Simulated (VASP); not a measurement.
# AgCl in VASP: relaxation of the atoms with PBE+D3(BJ)

Aim: the relaxation of the atoms of AgCl with PBE+D3(BJ).

All numbers are computed with VASP 6.6.1; they aren't measurements. Logs are shortened: lines on timing, memory, paths and dates and some standing lists are left out, and cuts for length are marked.

### 1 The cell of the first run

The cell holds a slab with vacuum, 16 atoms: a = 7.793 Å, b = 5.511 Å, c = 21.845 Å, α = 90.00°, β = 90.00°, γ = 90.00°.

### 2 Relaxation of the atoms, PBE+D3(BJ)

INCAR reads:

```
PREC     = Accurate       # precision mode
ENCUT    = 520            # plane-wave cutoff, eV
EDIFF    = 1E-7           # SCF threshold, eV
ISMEAR   = 0              # smearing method
SIGMA    = 0.05           # smearing width, eV
LREAL    = Auto         
LASPH    = T              # aspherical terms in the spheres
NELM     = 100            # most SCF steps
ALGO     = Normal         # electronic algorithm
ISIF     = 2              # what is computed and relaxed
LWAVE    = F              # write WAVECAR
LCHARG   = F              # write CHGCAR
LDIPOL   = T            
IDIPOL   = 3            
DIPOL    = 0.5 0.5 0.500
GGA      = PE             # functional
IVDW     = 12             # dispersion correction
IBRION   = 2              # ionic algorithm
NSW      = 90             # ionic steps
EDIFFG   = -0.03          # ionic threshold
LUSENCCL = F
```

KPOINTS reads:

```
Automatic mesh
0
Gamma
  2 3 1
```

POSCAR reads:

```
AgCl
1.0
    7.7932493144      0.0000000000      0.0000000000
    0.0000000000      5.5106594377      0.0000000000
    0.0000000000      0.0000000000     21.8449369858
Ag Cl
8 8
Selective dynamics
Direct
    0.2500000000      0.0000000000      0.3662175819  F F F
    0.7500000000      0.0000000000      0.3662175819  F F F
    0.5000000000      0.5000000000      0.4554058606  F F F
    0.0000000000      0.5000000000      0.4554058606  F F F
    0.7500000000      0.0000000000      0.5445941394  T T T
    0.2500000000      0.0000000000      0.5445941394  T T T
    0.0000000000      0.5000000000      0.6337824181  T T T
    0.5000000000      0.5000000000      0.6337824181  T T T
    0.2500000000      0.5000000000      0.3662175819  F F F
    0.7500000000      0.5000000000      0.3662175819  F F F
    0.5000000000      0.0000000000      0.4554058606  F F F
    0.0000000000      0.0000000000      0.4554058606  F F F
    0.7500000000      0.5000000000      0.5445941394  T T T
    0.2500000000      0.5000000000      0.5445941394  T T T
    0.0000000000      0.0000000000      0.6337824181  T T T
    0.5000000000      0.0000000000      0.6337824181  T T T
```

Potentials or basis: VASP PAW PBE potentials, release 64 (Ag, Cl).

Started as:

```console
cat potpaw_PBE.64/Ag/POTCAR potpaw_PBE.64/Cl/POTCAR > POTCAR
mpirun -np 1 vasp_std > vasp.out
```

OUTCAR:

```text
PREC = Accurate
   ENCUT = 520
   EDIFF = 1E-7
   ISMEAR = 0
   LREAL = Auto
   LASPH = T
   NELM = 100
   ISIF = 2
   GGA = PE
   IVDW = 12
   IBRION = 2
   NSW = 90
   EDIFFG = -0.03
 IVDW          = 12

 ion  position               nearest neighbor table
   1  0.250  0.000  0.366-  11 2.76  12 2.76   9 2.76   9 2.76
   2  0.750  0.000  0.366-  11 2.76  12 2.76  10 2.76  10 2.76
   3  0.500  0.500  0.455-   9 2.76  10 2.76  11 2.76  11 2.76  14 2.76  13 2.76
   4  0.000  0.500  0.455-   9 2.76  10 2.76  12 2.76  12 2.76  14 2.76  13 2.76
   5  0.750  0.000  0.545-  15 2.76  16 2.76  13 2.76  13 2.76  11 2.76  12 2.76
   6  0.250  0.000  0.545-  15 2.76  16 2.76  14 2.76  14 2.76  11 2.76  12 2.76
   7  0.000  0.500  0.634-  13 2.76  14 2.76  15 2.76  15 2.76
   8  0.500  0.500  0.634-  13 2.76  14 2.76  16 2.76  16 2.76
   9  0.250  0.500  0.366-   3 2.76   4 2.76   1 2.76   1 2.76
  10  0.750  0.500  0.366-   3 2.76   4 2.76   2 2.76   2 2.76
  11  0.500  0.000  0.455-   1 2.76   2 2.76   3 2.76   3 2.76   6 2.76   5 2.76
  12  0.000  0.000  0.455-   1 2.76   2 2.76   4 2.76   4 2.76   6 2.76   5 2.76
  13  0.750  0.500  0.545-   7 2.76   8 2.76   5 2.76   5 2.76   3 2.76   4 2.76
  14  0.250  0.500  0.545-   7 2.76   8 2.76   6 2.76   6 2.76   3 2.76   4 2.76
  15  0.000  0.000  0.634-   5 2.76   6 2.76   7 2.76   7 2.76
  16  0.500  0.000  0.634-   5 2.76   6 2.76   8 2.76   8 2.76
[... 8 lines left out ...]
 A1 = (   0.0000000000,  -5.5106594377,   0.0000000000)
 A2 = (   7.7932493144,   0.0000000000,   0.0000000000)
 A3 = (   0.0000000000,   0.0000000000,  21.8449369858)

Analysis of symmetry for initial positions (statically):
=====================================================================
 Subroutine PRICEL returns following result:

  LATTYP: Found a simple orthorhombic cell.
 ALAT       =     3.8966246572
 B/A-ratio  =     1.4142135624
 C/A-ratio  =     5.6061178347
[... 12 lines left out ...]
 Subroutine GETGRP returns: Found  8 space group operations
 (whereof  4 operations were pure point group operations)
 out of a pool of  8 trial point group operations.

The static configuration has the point symmetry C_2v.
 The point group associated with its full space group is D_2h.

Analysis of symmetry for dynamics (positions and initial velocities):
=====================================================================
 Subroutine PRICEL returns following result:

  LATTYP: Found a simple orthorhombic cell.
 ALAT       =     3.8966246572
 B/A-ratio  =     1.4142135624
 C/A-ratio  =     5.6061178347
[... 12 lines left out ...]
 Subroutine GETGRP returns: Found  8 space group operations
 (whereof  4 operations were pure point group operations)
 out of a pool of  8 trial point group operations.

The dynamic configuration has the point symmetry C_2v.
 The point group associated with its full space group is D_2h.

Analysis of constrained symmetry for selective dynamics:
=====================================================================
 Subroutine PRICEL returns following result:

  LATTYP: Found a simple orthorhombic cell.
 ALAT       =     3.8966246572
 B/A-ratio  =     1.4142135624
 C/A-ratio  =     5.6061178347
[... 12 lines left out ...]
 Subroutine GETGRP returns: Found  4 space group operations
 (whereof  4 operations were pure point group operations)
 out of a pool of  8 trial point group operations.

The constrained configuration has the point symmetry C_2v.

 Subroutine INISYM returns: Found  4 space group operations
 (whereof  4 operations are pure point group operations),
 and found     2 'primitive' translations

----------------------------------------------------------------------------------------

                                     Primitive cell

  volume of cell :     469.0757

  direct lattice vectors                    reciprocal lattice vectors
     3.896624657  0.000000000  0.000000000     0.256632365  0.000000000  0.000000000
     0.000000000  5.510659438  0.000000000     0.000000000  0.181466485  0.000000000
     0.000000000  0.000000000 21.844936986     0.000000000  0.000000000  0.045777198

  length of vectors
     3.896624657  5.510659438 21.844936986     0.256632365  0.181466485  0.045777198

  position of ions in fractional coordinates (direct lattice)
     0.500000000  0.000000000  0.366217582
     0.000000000  0.500000000  0.455405861
     0.500000000  0.000000000  0.544594139
     0.000000000  0.500000000  0.633782418
     0.500000000  0.500000000  0.366217582
     0.000000000  0.000000000  0.455405861
     0.500000000  0.500000000  0.544594139
     0.000000000  0.000000000  0.633782418

  ion indices of the primitive-cell ions
   primitive index   ion index
                 1           1
                 2           3
                 3           6
                 4           7
                 5           9
                 6          11
                 7          14
                 8          15

----------------------------------------------------------------------------------------

 KPOINTS: Automatic mesh

Automatic generation of k-mesh.
 Grid dimensions read from file:
 generate k-points for:    2    3    1

 Generating k-lattice:

  Cartesian coordinates                     Fractional coordinates (reciprocal lattice)
     0.064158091  0.000000000  0.000000000     0.500000000  0.000000000  0.000000000
     0.000000000  0.060488828  0.000000000     0.000000000  0.333333333  0.000000000
     0.000000000  0.000000000  0.045777198     0.000000000  0.000000000  1.000000000

  Length of vectors
     0.064158091  0.060488828  0.045777198

  Shift w.r.t. Gamma in fractional coordinates (k-lattice)
     0.000000000  0.000000000  0.000000000

 Subroutine IBZKPT returns following result:
 ===========================================

 Found      4 irreducible k-points:

 Following reciprocal coordinates:
            Coordinates               Weight
  0.000000  0.000000  0.000000      1.000000
  0.500000  0.000000  0.000000      1.000000
  0.000000  0.333333  0.000000      2.000000
  0.500000  0.333333  0.000000      2.000000
   k-points           NKPTS =      4   k-points in BZ     NKDIM =      4   number of bands    NBANDS=     86
   number of dos      NEDOS =    301   number of ions     NIONS =     16
   total plane-waves  NPLWV = 408240
   dimension x,y,z NGX =    60 NGY =   42 NGZ =  162
   dimension x,y,z NGXF=   120 NGYF=   84 NGZF=  324
   ions per type =               8   8
   NGX,Y,Z   is equivalent  to a cutoff of  12.80, 12.67, 12.33 a.u.
   NGXF,Y,Z  is equivalent  to a cutoff of  25.60, 25.34, 24.66 a.u.
 SYSTEM =  unknown system
   PREC   = accura    normal or accurate (medium, high low for compatibility)
   ISTART =      0    job   : 0-new  1-cont  2-samecut
   ICHARG =      2    charge: 1-file 2-atom 10-const
   ISPIN  =      1    spin polarized calculation?
   LNONCOLLINEAR =      F non collinear calculations
   LSORBIT =      F    spin-orbit coupling
   LASPH  =      T    aspherical Exc in radial PAW
   ENCUT  =  520.0 eV  38.22 Ry    6.18 a.u.  14.49 10.25 40.62*2*pi/ulx,y,z
   NELM   =    100;   NELMIN=  2; NELMDL= -5     # of ELM steps
   EDIFF  = 0.1E-06   stopping-criterion for ELM
   LREAL  =      T    real-space projection
   EDIFFG = -.3E-01   stopping-criterion for IOM
   NSW    =     90    number of steps for IOM
   IBRION =      2    ionic relax: 0-MD 1-quasi-New 2-CG
   NFREE  =      1    steps in history (QN), initial steepest desc. (CG)
   ISIF   =      2    stress and relaxation
   ISYM   =      2    0-nonsym 1-usesym 2-fastsym
   POTIM  = 0.5000    time-step for ionic-motion
   TEBEG  =    0.0;   TEEND  =   0.0 temperature during run
   PSTRESS=    0.0 pullay stress
   NELECT =     144.0000    total number of electrons
   NUPDOWN=      -1.0000    fix difference up-down
   EMIN   =  10.00;   EMAX   =-10.00  energy-range for DOS
   EFERMI =   0.00;   METHOD = LEGACY
   ISMEAR =     0;   SIGMA  =   0.05  broadening in eV -4-tet -1-fermi 0-gaus
   EFERMI_NEDOS =   21; number of points for ismear=-14 and -15
   IALGO  =     38    algorithm
   IMIX   =      4    mixing-type and parameters
     AMIX     =   0.40;   BMIX     =  1.00
     AMIX_MAG =   1.60;   BMIX_MAG =  1.00
  volume/ion in A,a.u.               =      58.63       395.68
  Fermi-wavevector in a.u.,A,eV,Ry     =   0.876539  1.656419 10.453642  0.768321
  Thomas-Fermi vector in A             =   1.996363
   LORBIT       =      0    0 simple, 1 ext, 2 COOP (PROOUT), +10 PAW based schemes
   GGA     = PE    functional components
   LHFCALC =     F    Hartree Fock is set to
   AEXX    =    0.0000 exact exchange contribution
   IVDW    =    12    specifies the selected vdW correction
   LEPSILON=     F    determine dielectric tensor
   LRPA    =     F    only Hartree local field effects (RPA)
 conjugate gradient relaxation of ions
 non-spin polarized calculation
 Gauss-broadening in eV      SIGMA  =   0.05
  energy-cutoff  :      520.00
  volume of cell :      938.15
 maximum number of plane-waves:     25265
 NGX is ok and might be reduce to    60

--------------------------------------- Ionic step        1  -------------------------------------------

 number of electron     144.0000052 magnetization

 Free energy of the ion-electron system (eV)
  ---------------------------------------------------
  ext. energy  EPLUGINS =         0.00000000
  ---------------------------------------------------
  free energy    TOTEN  =       -41.66555248 eV

  energy without entropy =      -41.66555248  energy(sigma->0) =      -41.66555248

------------------------ aborting loop because EDIFF is reached ----------------------------------------

 Edisp (eV)   -3.89884

 E8    (eV) :    -1.6270
[... 147 lines left out ...]
  FREE ENERGIE OF THE ION-ELECTRON SYSTEM (eV)
  ---------------------------------------------------
  free  energy   TOTEN  =       -45.6127220582 eV

  energy  without entropy=      -45.6127220582  energy(sigma->0) =      -45.61272206

 dipolmoment           0.000000      0.000000     -0.000453 electrons x Angstroem

[... ionic steps 4 to 8 ...]

--------------------------------------- Ionic step        9  -------------------------------------------

 number of electron     144.0000049 magnetization

------------------------ aborting loop because EDIFF is reached ----------------------------------------

 vacuum level on the upper side and lower side of the slab       (xc-potential included)        -0.023        -0.111

 Edisp (eV)   -3.89994

 E8    (eV) :    -1.6275

  FORCE on cell =-STRESS in cart. coord.  units (eV):
  Direction    XX          YY          ZZ          XY          YZ          ZX
  --------------------------------------------------------------------------------------
  -------------------------------------------------------------------------------------
  Total      -0.17485    -9.70903    -1.00258     0.00000     0.00000     0.00000
  in kB      -0.29861   -16.58110    -1.71221     0.00000     0.00000     0.00000
  external pressure =       -6.20 kB  Pullay stress =        0.00 kB
[... 91 lines left out ...]
--------------------------------------- Ionic step       11  -------------------------------------------

 number of electron     144.0000053 magnetization

 dipolmoment           0.000000      0.000000      0.042666 electrons x Angstroem

 Free energy of the ion-electron system (eV)
  ---------------------------------------------------
  ext. energy  EPLUGINS =         0.00000000
  ---------------------------------------------------
  free energy    TOTEN  =       -41.73934674 eV

  energy without entropy =      -41.73934674  energy(sigma->0) =      -41.73934674

 E-fermi :  -2.0965     XC(G=0):  -4.2007

 val. band max:       -2.3228927083   @ k =   0.0000   0.3333   0.0000
 cond. band min:      -1.1219059721   @ k =   0.0000   0.0000   0.0000
 fundamental gap:      1.2009867362
 Fermi energy:        -2.0965459352

 k-point     1 :       0.0000    0.0000    0.0000
  band No.  band energies     occupation
      1     -17.2258      2.00000
      2     -17.0386      2.00000
      3     -16.8370      2.00000
      4     -16.7364      2.00000
      5     -16.3341      2.00000
      6     -16.2749      2.00000
[... 337 lines left out ...]
     83       3.9339      0.00000
     84       3.9339      0.00000
 [bands above 84 left out]

------------------------ aborting loop because EDIFF is reached ----------------------------------------

 vacuum level on the upper side and lower side of the slab       (xc-potential included)         0.083        -0.093

 Edisp (eV)   -3.89742

 E8    (eV) :    -1.6265

  FORCE on cell =-STRESS in cart. coord.  units (eV):
  Direction    XX          YY          ZZ          XY          YZ          ZX
  --------------------------------------------------------------------------------------
  -------------------------------------------------------------------------------------
  Total      -0.29797    -9.87259    -1.17362     0.00000     0.00000     0.00000
  in kB      -0.50888   -16.86043    -2.00431     0.00000     0.00000     0.00000
  external pressure =       -6.46 kB  Pullay stress =        0.00 kB
[... 31 lines left out ...]
  FREE ENERGIE OF THE ION-ELECTRON SYSTEM (eV)
  ---------------------------------------------------
  free  energy   TOTEN  =       -45.6367701425 eV

  energy  without entropy=      -45.6367701425  energy(sigma->0) =      -45.63677014

 reached required accuracy - stopping structural energy minimisation

 vacuum level on the upper side and lower side of the slab         3.431         3.250
```

Wall time 13 min (1 × NVIDIA H100 80GB with 1 thread of AMD EPYC 7R13 (Zen 3), shared host); peak memory 1.7 GiB.

Results:

| Quantity | Value |
| --- | --- |
| Free energy | -45.6368 eV |
| Energy gained by relaxing | 4.5 meV/atom |
| Ionic steps | 11 |
| Band gap on the k mesh | 1.20 eV |
| Dispersion energy per atom | -0.244 eV |

The path:
| step | energy change (eV) | largest force on free atoms (eV/Å) | pressure (GPa) |
| --- | --- | --- | --- |
| 1 | 0.0000 | 0.3052 | -0.73 |
| 2 | -0.0161 | 0.2606 | -0.72 |
| 3 | -0.0483 | 0.1465 | -0.67 |
| 4 | -0.0333 | 0.3637 | -0.53 |
| 5 | -0.0558 | 0.1228 | -0.63 |
| 6 | -0.0610 | 0.0886 | -0.63 |
| 7 | -0.0678 | 0.0657 | -0.62 |
| 8 | -0.0660 | 0.1132 | -0.61 |
| 9 | -0.0695 | 0.0840 | -0.62 |
| 10 | -0.0718 | 0.0419 | -0.63 |
| 11 | -0.0724 | 0.0135 | -0.65 |

Final structure:
```yaml
crystal:
  lattice:
    - [7.79325, 0.00000, 0.00000]
    - [0.00000, 5.51066, 0.00000]
    - [0.00000, 0.00000, 21.84494]
  atoms:
    - { symbol: Ag, position: [0.25000, 0.00000, 0.36622] }
    - { symbol: Ag, position: [0.75000, 0.00000, 0.36622] }
    - { symbol: Ag, position: [0.50000, 0.50000, 0.45541] }
    - { symbol: Ag, position: [0.00000, 0.50000, 0.45541] }
    - { symbol: Ag, position: [0.75000, 0.00000, 0.55066] }
    - { symbol: Ag, position: [0.25000, 0.00000, 0.55066] }
    - { symbol: Ag, position: [0.00000, 0.50000, 0.62777] }
    - { symbol: Ag, position: [0.50000, 0.50000, 0.62777] }
    - { symbol: Cl, position: [0.25000, 0.50000, 0.36622] }
    - { symbol: Cl, position: [0.75000, 0.50000, 0.36622] }
    - { symbol: Cl, position: [0.50000, 0.00000, 0.45541] }
    - { symbol: Cl, position: [0.00000, 0.00000, 0.45541] }
    - { symbol: Cl, position: [0.75000, 0.50000, 0.54531] }
    - { symbol: Cl, position: [0.25000, 0.50000, 0.54531] }
    - { symbol: Cl, position: [0.00000, 0.00000, 0.63725] }
    - { symbol: Cl, position: [0.50000, 0.00000, 0.63725] }
```
